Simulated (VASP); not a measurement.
# Cu (P6_3/mmc) in VASP: a series of runs

Cu is run at these levels: PBE0, r2SCAN; tasks: single point.

All numbers are computed with VASP 6.6.1; they aren't measurements. Logs are shortened: lines on timing, memory, paths and dates and some standing lists are left out, and cuts for length are marked.

## 1. The cell of the first run

Symmetry: P6_3/mmc, No. 194, hexagonal system. Conventional cell: a = 2.593 Å, b = 2.593 Å, c = 4.154 Å, α = 90.00°, β = 90.00°, γ = 120.00°. Cu (site symmetry -6m2) has 12 Cu at 2.56 to 2.59 Å within 3.4 Å.

This isn't the form of Cu at room conditions, which is fcc.

## 2. Single point, PBE0

POSCAR

```
Cu
1.0
    2.5934943806      0.0000000000      0.0000000000
   -1.2967471903      2.2460320182      0.0000000000
    0.0000000000      0.0000000000      4.1537158947
Cu
2
Direct
    0.6666666667      0.3333333333      0.7500000000
    0.3333333333      0.6666666667      0.2500000000
```

INCAR.step1

```
  PREC = Accurate
  ENCUT = 520
  EDIFF = 1E-5
  ISMEAR = -1
  SIGMA = 0.05
  LREAL = F
  LASPH = T
  NELM = 80
  ALGO = Normal
  ISIF = 2
  LWAVE = T
  GGA = PE
  NBANDS = 18
```

INCAR.step2

```
  PREC = Accurate
  ENCUT = 520
  EDIFF = 1E-7
  ISMEAR = -1
  SIGMA = 0.05
  LREAL = F
  LASPH = T
  NELM = 80
  ALGO = Normal
  ISIF = 2
  LWAVE = F
  LCHARG = T
  GGA = PE
  LHFCALC = T
  AEXX = 0.25
  PRECFOCK = Normal
  LELF = T
  LVHAR = T
  ISTART = 1
  NBANDS = 18
```

KPOINTS

```
Automatic mesh
0
Gamma
  6 6 4
```

Potentials or basis: VASP PAW PBE potentials, release 64 (Cu).

Launch:

```bash
$ cat potpaw_PBE.64/Cu/POTCAR > POTCAR
$ cp INCAR.step1 INCAR
$ mpirun -np 1 vasp_std > vasp.out
$ cp INCAR.step2 INCAR
$ mpirun -np 1 vasp_std > vasp.out
```

OUTCAR:

```text
PREC = Accurate
   ENCUT = 520
   EDIFF = 1E-7
   ISMEAR = -1
   LREAL = F
   LASPH = T
   NELM = 80
   ISIF = 2
   GGA = PE
   LHFCALC = T
   AEXX = 0.25
   PRECFOCK = Normal
   ISTART = 1

 ion  position               nearest neighbor table
   1  0.667  0.333  0.750-   2 2.56   2 2.56   2 2.56   2 2.56   2 2.56   2 2.56
   2  0.333  0.667  0.250-   1 2.56   1 2.56   1 2.56   1 2.56   1 2.56   1 2.56

  LATTYP: Found a hexagonal cell.
 ALAT       =     2.5934943806
 C/A-ratio  =     1.6015904741

  Lattice vectors:

 A1 = (   2.5934943806,   0.0000000000,   0.0000000000)
 A2 = (  -1.2967471903,   2.2460320182,   0.0000000000)
 A3 = (   0.0000000000,   0.0000000000,   4.1537158947)

Analysis of symmetry for initial positions (statically):
=====================================================================
 Subroutine PRICEL returns:
 Original cell was already a primitive cell.

 Routine SETGRP: Setting up the symmetry group for a
 hexagonal supercell.

 Subroutine GETGRP returns: Found 24 space group operations
 (whereof 12 operations were pure point group operations)
 out of a pool of 24 trial point group operations.

The static configuration has the point symmetry D_3d.
 The point group associated with its full space group is D_6h.

Analysis of symmetry for dynamics (positions and initial velocities):
=====================================================================
 Subroutine PRICEL returns:
 Original cell was already a primitive cell.

 Routine SETGRP: Setting up the symmetry group for a
 hexagonal supercell.

 Subroutine GETGRP returns: Found 24 space group operations
 (whereof 12 operations were pure point group operations)
 out of a pool of 24 trial point group operations.

The dynamic configuration has the point symmetry D_3d.
 The point group associated with its full space group is D_6h.

 Subroutine INISYM returns: Found 24 space group operations
 (whereof 12 operations are pure point group operations),
 and found     1 'primitive' translations

----------------------------------------------------------------------------------------

                                     Primitive cell

  volume of cell :      24.1957

  direct lattice vectors                    reciprocal lattice vectors
     2.593494381  0.000000000  0.000000000     0.385580168  0.222614814  0.000000000
    -1.296747190  2.246032018  0.000000000     0.000000000  0.445229628  0.000000000
     0.000000000  0.000000000  4.153715895     0.000000000  0.000000000  0.240748290

  length of vectors
     2.593494381  2.593494381  4.153715895     0.445229628  0.445229628  0.240748290

  position of ions in fractional coordinates (direct lattice)
     0.666666667  0.333333333  0.750000000
     0.333333333  0.666666667  0.250000000

  ion indices of the primitive-cell ions
   primitive index   ion index
                 1           1
                 2           2

----------------------------------------------------------------------------------------

 KPOINTS: Automatic mesh

Automatic generation of k-mesh.
 Grid dimensions read from file:
 generate k-points for:    6    6    4

 Generating k-lattice:

  Cartesian coordinates                     Fractional coordinates (reciprocal lattice)
     0.064263361  0.037102469  0.000000000     0.166666667 -0.000000000  0.000000000
     0.000000000  0.074204938  0.000000000     0.000000000  0.166666667  0.000000000
     0.000000000  0.000000000  0.060187073     0.000000000  0.000000000  0.250000000

  Length of vectors
     0.074204938  0.074204938  0.060187073

  Shift w.r.t. Gamma in fractional coordinates (k-lattice)
     0.000000000  0.000000000  0.000000000

 Subroutine IBZKPT returns following result:
 ===========================================

 Found     21 irreducible k-points:

 Following reciprocal coordinates:
            Coordinates               Weight
  0.000000  0.000000  0.000000      1.000000
  0.166667 -0.000000  0.000000      6.000000
  0.333333 -0.000000  0.000000      6.000000
  0.500000 -0.000000  0.000000      3.000000
  0.166667  0.166667  0.000000      6.000000
  0.333333  0.166667  0.000000     12.000000
[... 13 lines left out ...]
  0.333333  0.166667  0.500000     12.000000
  0.333333  0.333333  0.500000      2.000000
   k-points           NKPTS =     21   k-points in BZ     NKDIM =    144   number of bands    NBANDS=     18
   number of dos      NEDOS =    301   number of ions     NIONS =      2
   total plane-waves  NPLWV =  12800
   dimension x,y,z NGX =    20 NGY =   20 NGZ =   32
   dimension x,y,z NGXF=    40 NGYF=   40 NGZF=   64
   ions per type =               2
   NGX,Y,Z   is equivalent  to a cutoff of  12.82, 12.82, 12.81 a.u.
   NGXF,Y,Z  is equivalent  to a cutoff of  25.64, 25.64, 25.61 a.u.
 SYSTEM =  unknown system
   PREC   = accura    normal or accurate (medium, high low for compatibility)
   ISTART =      1    job   : 0-new  1-cont  2-samecut
   ICHARG =      0    charge: 1-file 2-atom 10-const
   ISPIN  =      1    spin polarized calculation?
   LNONCOLLINEAR =      F non collinear calculations
   LSORBIT =      F    spin-orbit coupling
   LASPH  =      T    aspherical Exc in radial PAW
   ENCUT  =  520.0 eV  38.22 Ry    6.18 a.u.   4.82  4.82  7.72*2*pi/ulx,y,z
   NELM   =     80;   NELMIN=  2; NELMDL=  0     # of ELM steps
   EDIFF  = 0.1E-06   stopping-criterion for ELM
   LREAL  =      F    real-space projection
   EDIFFG = 0.1E-05   stopping-criterion for IOM
   NSW    =      0    number of steps for IOM
   IBRION =     -1    ionic relax: 0-MD 1-quasi-New 2-CG
   NFREE  =      0    steps in history (QN), initial steepest desc. (CG)
   ISIF   =      2    stress and relaxation
   ISYM   =      3    0-nonsym 1-usesym 2-fastsym
   POTIM  = 0.5000    time-step for ionic-motion
   TEBEG  =    0.0;   TEEND  =   0.0 temperature during run
   PSTRESS=    0.0 pullay stress
   NELECT =      22.0000    total number of electrons
   NUPDOWN=      -1.0000    fix difference up-down
   EMIN   =  10.00;   EMAX   =-10.00  energy-range for DOS
   EFERMI =   0.00;   METHOD = LEGACY
   ISMEAR =    -1;   SIGMA  =   0.05  broadening in eV -4-tet -1-fermi 0-gaus
   EFERMI_NEDOS =   21; number of points for ismear=-14 and -15
   IALGO  =     38    algorithm
   IMIX   =      1    mixing-type and parameters
     AMIX     =   0.40;   BMIX     =  1.00
     AMIX_MAG =   1.60;   BMIX_MAG =  1.00
  volume/ion in A,a.u.               =      12.10        81.64
  Fermi-wavevector in a.u.,A,eV,Ry     =   1.585999  2.997104 34.224018  2.515394
  Thomas-Fermi vector in A             =   2.685378
   LORBIT       =      0    0 simple, 1 ext, 2 COOP (PROOUT), +10 PAW based schemes
   GGA     = PE    functional components
   LHFCALC =     T    Hartree Fock is set to
   PRECFOCK=normal    Normal, Fast or Accurate (Low or Medium for compatibility)
   ENCUT4O =  -1.0   cutoff for four orbital integrals eV
   NKREDX  =     1    reduce k-point grid by
   NKREDY  =     1    reduce k-point grid by
   NKREDZ  =     1    reduce k-point grid by
   AEXX    =    0.2500 exact exchange contribution
   HFSCREEN=    0.0000 screening length (either q_TF or 0.3 A-1)
   HFSCREENC=   0.0000 screening length for correlation (either q_TF or 0.3 A-1)
   ENCUTFOCK=  -1.0 apply spherical cutoff to Coloumb kernel
   IVDW    =     0    specifies the selected vdW correction
   LEPSILON=     F    determine dielectric tensor
   LRPA    =     F    only Hartree local field effects (RPA)
 non-spin polarized calculation
  energy-cutoff  :      520.00
  volume of cell :       24.20
 maximum number of plane-waves:       660
 NGX is ok and might be reduce to    20

 number of electron      22.0000006 magnetization

 Free energy of the ion-electron system (eV)
  ---------------------------------------------------
  ext. energy  EPLUGINS =         0.00000000
  ---------------------------------------------------
  free energy    TOTEN  =        -7.68165577 eV

  energy without entropy =       -7.67687255  energy(sigma->0) =       -7.67926416

 E-fermi :   6.4230     XC(G=0):  -9.8012

 val. band max:        6.3030612191   @ k =   0.3333   0.1667   0.2500
 cond. band min:       7.1215829757   @ k =   0.5000  -0.0000   0.0000
 fundamental gap:      0.8185217566
 Fermi energy:         6.4229680486

 k-point     1 :       0.0000    0.0000    0.0000
  band No.  band energies     occupation
      1      -3.5319      2.00000
      2       0.3898      2.00000
      3       2.3419      2.00000
      4       2.3419      2.00000
      5       2.3539      2.00000
      6       2.5629      2.00000
[... 10 lines left out ...]
     17      31.7048      0.00000
     18      31.7048      0.00000

 k-point     2 :       0.1667   -0.0000    0.0000
  band No.  band energies     occupation
      1      -2.5687      2.00000
      2       0.8025      2.00000
      3       1.9860      2.00000
      4       2.2843      2.00000
      5       2.4279      2.00000
      6       2.6048      2.00000
[... 10 lines left out ...]
     17      30.1597      0.00000
     18      32.0329      0.00000

 k-point     3 :       0.3333   -0.0000    0.0000
  band No.  band energies     occupation
      1      -0.2436      2.00000
      2       0.9813      2.00000
      3       1.3084      2.00000
      4       2.0579      2.00000
      5       2.3157      2.00000
      6       2.4924      2.00000
[... 10 lines left out ...]
     17      24.1274      0.00000
     18      27.8500      0.00000

 k-point     4 :       0.5000   -0.0000    0.0000
  band No.  band energies     occupation
      1       0.6952      2.00000
      2       0.7398      2.00000
      3       0.9741      2.00000
      4       2.1868      2.00000
      5       2.4688      2.00000
      6       2.6731      2.00000
[... 312 lines left out ...]
      4       1.7939      2.00000
      5       2.1223      2.00000
      6       2.1223      2.00000
[... 10 lines left out ...]
     17      23.9653      0.00000
     18      23.9653      0.00000

 k-point    20 :       0.3333    0.1667    0.5000
  band No.  band energies     occupation
      1       0.8655      2.00000
      2       0.8655      2.00000
      3       1.7003      2.00000
      4       1.7003      2.00000
      5       2.4966      2.00000
      6       2.4966      2.00000
[... 10 lines left out ...]
     17      26.4960      0.00000
     18      26.4960      0.00000

 k-point    21 :       0.3333    0.3333    0.5000
  band No.  band energies     occupation
      1       1.4044      2.00000
      2       1.4044      2.00000
      3       1.5954      2.00000
      4       1.5954      2.00000
      5       2.1669      2.00000
      6       2.1669      2.00000
[... 10 lines left out ...]
     17      29.2246      0.00000
     18      29.2246      0.00000

------------------------ aborting loop because EDIFF is reached ----------------------------------------

  FORCE on cell =-STRESS in cart. coord.  units (eV):
  Direction    XX          YY          ZZ          XY          YZ          ZX
  --------------------------------------------------------------------------------------
  -------------------------------------------------------------------------------------
  Total        0.0328387      0.0328387      0.0266438      0.0000000     -0.0000000      0.0000000
  in kB        2.1744979      2.1744979      1.7642866      0.0000000     -0.0000000      0.0000000
  external PRESSURE =       2.0377608 kB  Pullay stress =       0.0000000 kB

 VOLUME and BASIS-vectors are now :
 -----------------------------------------------------------------------------
  energy-cutoff  :      520.00
  volume of cell :       24.20
      direct lattice vectors                 reciprocal lattice vectors
     2.593494381  0.000000000  0.000000000     0.385580168  0.222614814  0.000000000
    -1.296747190  2.246032018  0.000000000     0.000000000  0.445229628  0.000000000
     0.000000000  0.000000000  4.153715895     0.000000000  0.000000000  0.240748290

 POSITION                                       TOTAL-FORCE (eV/Angst)
 -----------------------------------------------------------------------------------
      1.29675      0.74868      3.11529        -0.000000     -0.000000     -0.000000
     -0.00000      1.49735      1.03843         0.000000      0.000000      0.000000
 -----------------------------------------------------------------------------------
    total drift:                               -0.000000     -0.000000     -0.000000

  FREE ENERGIE OF THE ION-ELECTRON SYSTEM (eV)
  ---------------------------------------------------
  free  energy   TOTEN  =        -7.6816557679 eV

  energy  without entropy=       -7.6768725499  energy(sigma->0) =       -7.67926416
```

Run time: 58 min. Hardware: 1 thread of Intel Xeon Platinum 8259CL at 2.50GHz (Skylake/Cascade Lake), shared host; peak memory 0.15 GiB.

What came out:

```
Free energy            : -7.6817 eV
Pressure               : 0.2 GPa
Band gap on the k mesh : zero (bands 11 and 12 overlap by 8.52 eV)
```

Caveat: the k points lie up to 0.47 Å⁻¹ apart, too coarse for converged energies and pressures of a metal; the PAW data sets were made with another functional, which shifts forces and pressure a little.

## 3. Single point, r2SCAN

This run uses another cell than the first one, of 11.21 Å³/atom.

POSCAR

```
Cu
1.0
    2.5170887971      0.0000000000      0.0000000000
   -1.2585443986      2.1798628419      0.0000000000
    0.0000000000      0.0000000000      4.0849690207
Cu
2
Direct
    0.6666666667      0.3333333333      0.7500000000
    0.3333333333      0.6666666667      0.2500000000
```

INCAR.step1

```
ALGO = Normal
EDIFF = 1E-5
ENCUT = 900
GGA = PE
GGA_COMPAT = F
ISMEAR = -1
LASPH = T
LCHARG = F
LREAL = F
LWAVE = T
NBANDS = 26
NELM = 120
PREC = Accurate
SIGMA = 0.05
```

INCAR.step2

```
ALGO = Normal
EDIFF = 1E-6
ENCUT = 900
GGA_COMPAT = F
ISIF = 2
ISMEAR = -1
ISTART = 1
LASPH = T
LCHARG = T
LELF = T
LMIXTAU = T
LREAL = F
LVHAR = T
LWAVE = F
METAGGA = R2SCAN
NBANDS = 26
NELM = 120
PREC = Accurate
SIGMA = 0.05
```

KPOINTS

```
k-points
0
Gamma
  12 12 7
```

Potentials or basis: VASP PAW PBE potentials, release 64 (Cu_sv_GW).

Launch:

```bash
$ cat potpaw_PBE.64/Cu_sv_GW/POTCAR > POTCAR
$ cp INCAR.step1 INCAR
$ mpirun -np 1 vasp_std > vasp.out
$ cp INCAR.step2 INCAR
$ mpirun -np 1 vasp_std > vasp.out
```

Wall time 7.1 min (1 thread of Intel Xeon 6975P-C (Granite Rapids), shared host); peak memory 0.25 GiB.

The run converged. Its results:

```
Free energy            : -21.7790 eV
Pressure               : 3.0 GPa
Band gap on the k mesh : zero (bands 19 and 20 overlap by 6.23 eV)
```

Stress tensor (GPa, compression positive):
```
2.75 0.00 0.00
0.00 2.75 0.00
0.00 0.00 3.42
```

Levels at points of the mesh, in eV from the Fermi level:
```csv
k point,band 16,band 17,band 18,band 19,band 20,band 21,band 22,band 23
"(0.00, 0.00, 0.00)",-2.64,-2.64,-1.80,-1.80,-1.17,4.40,22.56,23.43
"(0.50, 0.00, 0.00)",-1.70,-1.63,-1.58,0.01,1.77,8.39,8.96,11.42
```

Caveat: the PAW data sets were made with another functional, which shifts forces and pressure a little.

The gap in the log of VASP goes by the Fermi energy; the results here count the filled bands.